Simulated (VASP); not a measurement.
Here is a VASP 6.6.1 calculation.

INCAR

```
SYSTEM = Ni
PREC = Accurate
ENCUT = 600
EDIFF = 1E-6
ISMEAR = -1
SIGMA = 0.1
LREAL = .False.
LASPH = .True.
NELM = 120
ALGO = Normal
ISIF = 2
LWAVE = .False.
LCHARG = .True.
GGA = RP
LELF = .True.
LVHAR = .True.
NBANDS = 11
GGA_COMPAT = .False.
```

Contents of KPOINTS:

```
regular mesh
0
Gamma
  18 18 18
  0 0 0
```

The input POSCAR:

```
Ni
1.0
   -1.4113966800      1.4113966800      1.4113966800
    1.4113966800     -1.4113966800      1.4113966800
    1.4113966800      1.4113966800     -1.4113966800
Ni
1
Direct
    0.0000000000      0.0000000000      0.0000000000
```

Potentials or basis: VASP PAW PBE potentials, release 64 (Ni).

The run is started by

```sh
$ cat potpaw_PBE.64/Ni/POTCAR > POTCAR
$ mpirun -np 1 vasp_std > vasp.out
```

**Question.** Estimate the pressure.

**Answer.** 0.1 GPa.

**Question.** Estimate the band gap on the k mesh.

**Answer.** Zero (bands 5 and 6 overlap by 0.97 eV).

Caveat: the PAW data sets were made with another functional, which shifts forces and pressure a little; the run has no spin polarisation. Spin polarisation is off, so any magnetic state and its effect on volume and gap are missing.

Timing: the RPBE single point behind this took 18 s of wall time on one MPI rank of AMD EPYC 7R13 (Zen 3). The host was shared with other jobs.
